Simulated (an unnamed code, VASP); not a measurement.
**One calculation of InP, two programs**

```xyz
2
Lattice="0.0000 2.5708 2.5708 2.5708 0.0000 2.5708 2.5708 2.5708 0.0000" Properties=species:S:1:pos:R:3 pbc="T T T"
In    0.0000    0.0000    0.0000
P     2.5708    2.5708    2.5708
```

Alike in both runs: task relaxation of cell and atoms; functional PBE; k mesh 13 × 13 × 13; occupations fermi-dirac, width 0.05 eV; no spin polarisation.

```csv
,VASP,unnamed code
version,VASP 6.6.1,unnamed code
potentials or method,"VASP PAW PBE potentials, release 64 (In_d, P)","PAW with the unnamed code's default frozen-core files, scalar-relativistic"
plane-wave cutoff (eV),600,420
valence electrons in the cell,18,18
```

```csv
,VASP,unnamed code,unnamed code less VASP
relaxed volume (Å³/atom),21.23,21.25,+0.013
relaxed length of the cell vector where the two differ most in proportion (Å),3.916,3.917,+0.0008
```

Noted on VASP's run: the volume moved by over 15 %.

Time and hardware:

- unnamed code: 18 s of wall time on 1 thread of an Arm Neoverse V1, started by `dft run input.yaml --threads 1 --pin off --max-ram 2048MiB --backend cpu --events-out ev --progress --plain --runs-dir out`.

Each time is that of a single run on a host shared with other jobs, which can slow it. The unnamed code's time covers its whole relaxation, of 8 steps. The unnamed code was a development build. These times show the scale of the cost.
